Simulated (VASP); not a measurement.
# Sb (P2_1/m) in VASP: notebook, part 2 of 2

VASP 6.6.1.

## 4. Relaxation of cell and atoms, PBE0

File POSCAR:

```
Sb
1.0
    3.1224020000      0.0000000000      0.0000000000
    0.0000000000      4.3475180000      0.0000000000
   -0.0389150000      0.0000000000      4.4058520000
Sb
2
Direct
    0.0113890000      0.2500000000      0.2411660000
    0.9886110000      0.7500000000      0.7588340000
```

File INCAR.step1:

```
SYSTEM = Sb
  ALGO = Normal
  EDIFF = 1E-5
  ENCUT = 600
  GGA = PE
  ISMEAR = -1
  LASPH = .TRUE.
  LCHARG = .FALSE.
  LREAL = .FALSE.
  LWAVE = .TRUE.
  NBANDS = 12
  NELM = 100
  PREC = Accurate
  SIGMA = 0.05
```

File INCAR.step2:

```
SYSTEM = Sb
  AEXX = 0.25
  ALGO = Normal
  EDIFF = 1E-6
  EDIFFG = -0.01
  ENCUT = 600
  GGA = PE
  IBRION = 2
  ISIF = 3
  ISMEAR = -1
  ISTART = 1
  LASPH = .TRUE.
  LCHARG = .FALSE.
  LHFCALC = .TRUE.
  LREAL = .FALSE.
  LWAVE = .FALSE.
  NELM = 100
  NSW = 60
  PREC = Accurate
  PRECFOCK = Normal
  SIGMA = 0.05
```

File KPOINTS:

```
k-points
0
G
  5 3 3
  0 0 0
```

Command:

```
$ cat potpaw_PBE.64/Sb/POTCAR > POTCAR
$ cp INCAR.step1 INCAR
$ mpirun -np 1 vasp_std > vasp.out
$ cp INCAR.step2 INCAR
$ mpirun -np 1 vasp_std > vasp.out
```

Run time: 1.6 h. Hardware: 1 thread of AMD EPYC 7R13 (Zen 3), shared host; peak memory 0.17 GiB.

The run converged. Its results:

```
Free energy                           : -11.1965 eV
Relaxed volume                        : 29.92 Å³/atom
Relaxed cell                          : a = 3.158 Å, b = 4.287 Å, c = 4.419 Å, α = 90.00°, β = 90.58°, γ = 90.00°
Space group after relaxing (to 0.1 Å) : Pmma (No. 51)
Energy gained by relaxing             : 35.6 meV/atom
Ionic steps                           : 30
Pressure after relaxing               : 0.0 GPa
Largest force after relaxing          : 0.004 eV/Å
Band gap on the k mesh                : zero (bands 5 and 6 overlap by 5.72 eV)
```

Forces in eV/Å, atoms in the order of the input:
```
Sb   0.004  0.000  0.000
Sb  -0.004  0.000  0.000
```

Step by step:
```
step  energy change (eV)  largest force (eV/Å)  pressure (GPa)  volume (Å³)
   1              0.0000                0.2545           -1.86        59.81
   2              0.0028                0.1245            2.54        56.79
   3             -0.0341                0.2062            0.05        58.30
   4             -0.0341                0.2048            0.08        58.27
   5             -0.0382                0.2218            0.15        58.29
   6             -0.0509                0.2182            0.43        58.32
   7             -0.0637                0.0437            1.43        58.37
   8             -0.0650                0.0567            1.32        58.53
   9             -0.0675                0.0987            1.02        59.00
  10             -0.0655                0.1954            0.51        59.96
  11             -0.0678                0.1283            0.83        59.30
  12             -0.0690                0.0956            0.65        59.41
  13             -0.0707                0.0350            0.05        59.77
  14             -0.0707                0.0374            0.00        59.80
  15             -0.0708                0.0353           -0.02        59.81
  16             -0.0709                0.0295           -0.05        59.85
  17             -0.0708                0.0188           -0.10        59.91
  18             -0.0709                0.0264           -0.07        59.86
  19             -0.0710                0.0231           -0.05        59.84
  20             -0.0711                0.0142            0.01        59.77
  21             -0.0712                0.0138            0.02        59.78
  22             -0.0712                0.0135            0.01        59.79
  23             -0.0712                0.0135            0.00        59.80
  24             -0.0712                0.0114            0.01        59.80
  25             -0.0713                0.0066            0.02        59.82
  26             -0.0713                0.0061            0.02        59.83
  27             -0.0713                0.0055           -0.03        59.86
  28             -0.0713                0.0046           -0.03        59.85
  29             -0.0713                0.0035            0.00        59.81
  30             -0.0713                0.0039            0.00        59.83
```

Final structure:
```yaml
crystal:
  lattice:
    - [3.15821, 0.00000, -0.00192]
    - [0.00000, 4.28710, 0.00000]
    - [-0.04177, 0.00000, 4.41911]
  atoms:
    - { symbol: Sb, position: [0.00158, 0.25000, 0.21678] }
    - { symbol: Sb, position: [0.99842, 0.75000, 0.78322] }
```

Levels at points of the mesh, in eV from the Fermi level:
```csv
k point,band 3,band 4,band 5,band 6,band 7,band 8
"(0.00, 0.00, 0.00)",-4.54,-4.50,2.14,3.31,4.45,5.19
```

Caveat: the k points lie up to 0.49 Å⁻¹ apart in the final cell, too coarse for converged energies and pressures of a metal; the PAW data sets were made with another functional, which shifts forces and pressure a little; spin-orbit coupling is left out, which moves the levels of the heavy elements.

## 5. Single point, LDA

File INCAR:

```
PREC = Accurate
ENCUT = 520
EDIFF = 1E-7
ISMEAR = -1
SIGMA = 0.05
LREAL = F
LASPH = T
NELM = 100
ALGO = Normal
ISIF = 2
LWAVE = F
LCHARG = T
LELF = T
LVHAR = T
NBANDS = 12
```

File KPOINTS:

```
Automatic mesh
0
Gamma
  5 4 4
```

POSCAR is that of step 4.

Potentials or basis: VASP PAW LDA potentials, release 64 (Sb).

Command:

```
$ cat potpaw_LDA.64/Sb/POTCAR > POTCAR
$ mpirun -np 1 vasp_std > vasp.out
```

OUTCAR:

```text
PREC = Accurate
   ENCUT = 520
   EDIFF = 1E-7
   ISMEAR = -1
   LREAL = F
   LASPH = T
   NELM = 100
   ISIF = 2

 ion  position               nearest neighbor table
   1  0.011  0.250  0.241-   2 3.04   2 3.04   2 3.15   2 3.15
   2  0.989  0.750  0.759-   1 3.04   1 3.04   1 3.15   1 3.15

  LATTYP: Found a simple monoclinic cell.
 ALAT       =     3.1224020000
 B/A-ratio  =     1.3923633152
 C/A-ratio  =     1.4111007668
 COS(beta)  =    -0.0088322263

  Lattice vectors:

 A1 = (   3.1224020000,   0.0000000000,   0.0000000000)
 A2 = (   0.0000000000,   4.3475180000,   0.0000000000)
 A3 = (  -0.0389150000,   0.0000000000,   4.4058520000)

Analysis of symmetry for initial positions (statically):
=====================================================================
 Subroutine PRICEL returns:
 Original cell was already a primitive cell.

 Routine SETGRP: Setting up the symmetry group for a
 simple monoclinic supercell.

 Subroutine GETGRP returns: Found  4 space group operations
 (whereof  2 operations were pure point group operations)
 out of a pool of  4 trial point group operations.

The static configuration has the point symmetry S_2 .
 The point group associated with its full space group is C_2h.

Analysis of symmetry for dynamics (positions and initial velocities):
=====================================================================
 Subroutine PRICEL returns:
 Original cell was already a primitive cell.

 Routine SETGRP: Setting up the symmetry group for a
 simple monoclinic supercell.

 Subroutine GETGRP returns: Found  4 space group operations
 (whereof  2 operations were pure point group operations)
 out of a pool of  4 trial point group operations.

The dynamic configuration has the point symmetry S_2 .
 The point group associated with its full space group is C_2h.

 Subroutine INISYM returns: Found  4 space group operations
 (whereof  2 operations are pure point group operations),
 and found     1 'primitive' translations

[... 116 lines left out ...]
  Fermi-wavevector in a.u.,A,eV,Ry     =   0.901893  1.704330 11.067117  0.813410
  Thomas-Fermi vector in A             =   2.025029
   LORBIT       =      0    0 simple, 1 ext, 2 COOP (PROOUT), +10 PAW based schemes
   GGA     = CA    functional components
   LHFCALC =     F    Hartree Fock is set to
   AEXX    =    0.0000 exact exchange contribution
   IVDW    =     0    specifies the selected vdW correction
   LEPSILON=     F    determine dielectric tensor
   LRPA    =     F    only Hartree local field effects (RPA)
 non-spin polarized calculation
  energy-cutoff  :      520.00
  volume of cell :       59.81
 maximum number of plane-waves:      1626
   NGX = 11   NGY = 17   NGZ = 17

 number of electron      10.0000000 magnetization

 number of electron       9.9999999 magnetization

 Free energy of the ion-electron system (eV)
  ---------------------------------------------------
  ext. energy  EPLUGINS =         0.00000000
  ---------------------------------------------------
  free energy    TOTEN  =        -9.49731967 eV

  energy without entropy =       -9.48543241  energy(sigma->0) =       -9.49137604

 E-fermi :   6.9053     XC(G=0):  -9.7934

 val. band max:        6.8910639581   @ k =   0.2000   0.2500   0.2500
 cond. band min:       6.9491287183   @ k =  -0.2000   0.2500   0.2500
 fundamental gap:      0.0580647602
 Fermi energy:         6.9053259060

 k-point     1 :       0.0000    0.0000    0.0000
  band No.  band energies     occupation
      1      -5.4358      2.00000
      2      -0.4234      2.00000
      3       3.4118      2.00000
      4       3.5414      2.00000
      5       9.1163      0.00000
      6      10.0082      0.00000
      7      10.2442      0.00000
      8      10.3835      0.00000
      9      13.6071      0.00000
     10      13.9272      0.00000
     11      14.1683      0.00000
     12      15.1686      0.00000
[... 331 lines left out ...]
 k-point    24 :      -0.2000    0.5000    0.2500
  band No.  band energies     occupation
      1      -2.8115      2.00000
      2      -2.8115      2.00000
      3       3.2927      2.00000
      4       3.2927      2.00000
      5       7.9853      0.00000
      6       7.9853      0.00000
      7      10.2273      0.00000
      8      10.2273      0.00000
      9      14.1193      0.00000
     10      14.1193      0.00000
     11      16.4755      0.00000
     12      16.4755      0.00000

 [... further k-points ...]
[... 5 lines left out ...]
  --------------------------------------------------------------------------------------
  -------------------------------------------------------------------------------------
  Total       -1.6777761     -0.7169316     -1.0225559      0.0000000      0.0000000     -0.0180371
  in kB      -44.9453195    -19.2056141    -27.3928705      0.0000000      0.0000000     -0.4831903
  external PRESSURE =     -30.5146014 kB  Pullay stress =       0.0000000 kB

 VOLUME and BASIS-vectors are now :
 -----------------------------------------------------------------------------
  energy-cutoff  :      520.00
  volume of cell :       59.81
      direct lattice vectors                 reciprocal lattice vectors
     3.122402000  0.000000000  0.000000000     0.320266257  0.000000000  0.002828774
     0.000000000  4.347518000  0.000000000     0.000000000  0.230016299  0.000000000
    -0.038915000  0.000000000  4.405852000     0.000000000  0.000000000  0.226970856

 POSITION                                       TOTAL-FORCE (eV/Angst)
 -----------------------------------------------------------------------------------
      0.02618      1.08688      1.06254        -0.039704      0.000000      0.207076
      3.05731      3.26064      3.34331         0.039704      0.000000     -0.207076
 -----------------------------------------------------------------------------------
    total drift:                               -0.000000      0.000000      0.000000

  FREE ENERGIE OF THE ION-ELECTRON SYSTEM (eV)
  ---------------------------------------------------
  free  energy   TOTEN  =        -9.4973196667 eV

  energy  without entropy=       -9.4854324069  energy(sigma->0) =       -9.49137604
```

stdout:

```text
POSCAR found type information on POSCAR Sb
 POSCAR found :  1 types and       2 ions
 scaLAPACK will be used
 LDA part: xc-table for (Slater(with rela. corr.)+CA(PZ))
 , standard interpolation
 POSCAR, INCAR and KPOINTS ok, starting setup
 FFT: planning ... GRIDC
 FFT: planning ... GRID_SOFT
 FFT: planning ... GRID
 WAVECAR not read
 entering main loop
```

Run time: 6.4 s. Hardware: 1 thread of Intel Xeon 6975P-C (Granite Rapids), shared host; peak memory 0.15 GiB.

Results:

- Free energy: -9.4973 eV
- Pressure: -3.1 GPa
- Largest force: 0.211 eV/Å
- Band gap on the k mesh: zero (bands 5 and 6 overlap by 7.75 eV)

Forces in eV/Å, atoms in the order of the input:
```
Sb  -0.040  0.000  0.207
Sb   0.040  0.000 -0.207
```

Levels at points of the mesh, in eV from the Fermi level:
```tsv
k point	band 3	band 4	band 5	band 6	band 7	band 8
(0.00, 0.00, 0.00)	-3.49	-3.36	2.21	3.10	3.34	3.48
(0.00, 0.50, 0.00)	-1.36	-1.36	-0.80	-0.80	4.77	4.77
(0.00, 0.00, 0.50)	-1.45	-0.92	-0.84	-0.67	4.55	4.93
(0.00, 0.50, 0.50)	-5.48	-5.48	5.09	5.09	5.36	5.36
```

Caveat: the k points lie up to 0.40 Å⁻¹ apart, too coarse for converged energies and pressures of a metal; spin-orbit coupling is left out, which moves the levels of the heavy elements.

## 6. Summary

| task | level | potentials or basis | cell | k mesh | cutoff (eV) | grid for exact exchange (PRECFOCK) | share of exact exchange | gap on the mesh (eV) | pressure (GPa) | largest force (eV/Å) |
| --- | --- | --- | --- | --- | --- | --- | --- | --- | --- | --- |
| single point | r2SCAN0 | VASP PAW PBE potentials, release 64 (Sb_d_GW) | as given | 5 × 4 × 4 | 440 | Normal | 0.25 | none | -2.1 | 0.18 |
| single point | PBEsol-based global hybrid with 25 % exact exchange | VASP PAW PBE potentials, release 64 (Sb) | as given | 5 × 3 × 3 | 520 | Normal | 0.25 | none | -3.5 | 0.26 |
| relaxation of cell and atoms | PBE0 | VASP PAW PBE potentials, release 64 (Sb) | relaxed | 5 × 3 × 3 | 600 | Normal | 0.25 | none | 0.0 | - |
| single point | LDA | VASP PAW LDA potentials, release 64 (Sb) | as given | 5 × 4 × 4 | 520 | - | - | none | -3.1 | 0.21 |

Alike in all rows: no spin polarisation; smearing fermi-dirac 0.05 eV.

Caveats: all runs use coarse meshes; spin-orbit coupling is left out, which moves the levels of the heavy elements; the PAW data sets were made with another functional, which shifts forces and pressure a little (at least some runs).

Absolute energies hang on the potentials; compare differences alone.

The gap in the log of VASP goes by the Fermi energy; the results here count the filled bands.